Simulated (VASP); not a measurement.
LaAgS2, 4 atoms in the cell. The typed cell holds 4 atoms: a = 6.416 Å, b = 6.416 Å, c = 6.416 Å, α = 38.76°, β = 38.76°, γ = 38.76°. 

- Program: VASP 6.6.1
- Task: single point
- Functional: r2SCAN
- Potentials or basis: VASP PAW PBE potentials, release 64 (Ag, La, S)
- Cutoff: 520 eV
- k mesh: 4 × 4 × 4
- Occupations: fermi-dirac, width 0.039 eV
- Spin: no spin polarisation
- Dipole correction: no
- Further INCAR settings: ALGO = Normal; EDIFF = 1e-06; NBANDS = 25

Potentials or basis: VASP PAW PBE potentials, release 64 (Ag, La, S).

Launch:

```console
$ cat potpaw_PBE.64/Ag/POTCAR potpaw_PBE.64/La/POTCAR potpaw_PBE.64/S/POTCAR > POTCAR
$ cp INCAR.step1 INCAR
$ mpirun -np 1 vasp_std > vasp.out
$ cp INCAR.step2 INCAR
$ mpirun -np 1 vasp_std > vasp.out
```

Hardware: 1 thread of Intel(R) Xeon(R) 6975P-C (Granite Rapids), on a shared host.

**Question.** Estimate the wall time of this run.

**Answer.** Wall time 5.4 min on 1 thread of Intel(R) Xeon(R) 6975P-C (Granite Rapids) (shared host), peak memory 0.42 GiB. Counts: k points 36.
